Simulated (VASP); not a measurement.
Ni, 4 atoms in the cell. The structure is hexagonal, space group P6_3/mmc (No. 194). The conventional cell has a = 2.380 Å, b = 2.380 Å, c = 7.798 Å, α = 90.00°, β = 90.00°, γ = 120.00°. Within 3.1 Å of Ni (site symmetry -3m) lie 12 Ni at 2.38 Å. Within 3.1 Å of Ni (site symmetry -6m2) lie 12 Ni at 2.38 Å. This isn't the form of Ni at room conditions, which is fcc.

```yaml
Program: VASP 6.6.1
Task: single point
Functional: PBEsol
Potentials_or_basis: VASP PAW PBE potentials, release 64 (Ni)
Cutoff: 520 eV
k_mesh: 17 × 17 × 5
Occupations: fermi-dirac, width 0.05 eV
Spin: collinear spin, ferromagnetic start
Starting_moments: "[-0.657, -0.657, -0.669, -0.669] μB"
Dipole_correction: no
Further_INCAR_settings: ALGO = Normal; EDIFF = 1e-06; NBANDS = 32
```

Potentials or basis: VASP PAW PBE potentials, release 64 (Ni).

Run with:

```console
$ cat potpaw_PBE.64/Ni/POTCAR > POTCAR
$ mpirun -np 1 vasp_std > vasp.out
```

Hardware: 1 thread of Intel(R) Xeon(R) 6975P-C (Granite Rapids), with other jobs on the host.

Task: Estimate the wall time of this run.

Result: Wall time 2.2 min on 1 thread of Intel(R) Xeon(R) 6975P-C (Granite Rapids) (shared host), peak memory 0.27 GiB. Counts: scf iterations 16, k points 99.
